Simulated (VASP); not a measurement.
C, 2 atoms in the cell. The structure is trigonal, space group R-3m (No. 166). The conventional cell has a = 2.475 Å, b = 2.475 Å, c = 6.166 Å, α = 90.00°, β = 90.00°, γ = 120.00°. Within 2.0 Å of C (site symmetry 3m) lie 4 C at 1.52 to 1.54 Å.  This cell differs from its parent crystal: strained cell.

| Quantity | Value |
| --- | --- |
| Program | VASP 6.6.1 |
| Task | single point |
| Functional | PBEsol |
| Potentials or basis | VASP PAW PBE potentials, release 64 (C) |
| Cutoff | 600 eV |
| k mesh | 9 × 9 × 9 |
| Occupations | gaussian, width 0.02 eV |
| Spin | no spin polarisation |
| Dipole correction | no |
| Further INCAR settings | ALGO = Normal; EDIFF = 1e-06; NBANDS = 11 |

Potentials or basis: VASP PAW PBE potentials, release 64 (C).

Command:

```console
$ cat potpaw_PBE.64/C/POTCAR > POTCAR
$ mpirun -np 1 vasp_std > vasp.out
```

Hardware: 1 thread of Intel Xeon 8259CL, with other jobs on the host.

Task: How long does it take, and how much memory?

Result: It took 17 s on 1 thread of Intel Xeon 8259CL, on a shared host, peak memory 0.12 GiB. Counts: scf iterations 11, k points 85.
